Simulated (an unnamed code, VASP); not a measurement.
**One calculation of Cu, two programs**

```xyz
1
Lattice="-1.4096 1.4096 1.3914 1.4096 -1.4096 1.3914 1.4096 1.4096 -1.3914" Properties=species:S:1:pos:R:3 pbc="T T T"
Cu    0.0000    0.0000    0.0000
```

Alike in both runs: task single point; functional LDA; k mesh 22 × 22 × 22; occupations gaussian, width 0.15 eV; no spin polarisation.

|  | VASP | unnamed code |
| --- | --- | --- |
| version | VASP 6.6.1 | unnamed code |
| potentials or method | VASP PAW LDA potentials, release 64 (Cu), cutoff 520 eV | scalar-relativistic, plane waves, PAW |
| valence electrons in the cell | 11 | 19 |

```tsv
	VASP	unnamed code	unnamed code less VASP
gap on the k mesh at the Fermi level (eV)	none	none	-
pressure (GPa)	-1.3	-2.2	-0.89
traceless stress, the component that is largest in VASP (GPa)	-0.14	-0.13	+0.011
```

LDA's correlation is that of Perdew and Zunger in VASP and of Perdew and Wang (1992) in the unnamed code. A gap of «none» marks a metal or a gap that the smearing closes. VASP's potentials hold 11 valence electrons a cell and the unnamed code's 19, so a difference there can come from the potentials and not from the codes.

Cost of the runs:

- unnamed code: 3.3 s of wall time on 1 thread of an AMD EPYC 9R45 (Zen 5), started by `dft run input.yaml --threads 1 --pin off --max-ram 2048MiB --backend cpu --events-out ev --progress --plain --runs-dir out`.

Each time is that of a single run on a host shared with other jobs, which can slow it. A run may also have computed things that aren't shown. The unnamed code was a development build. These times show the scale of the cost.
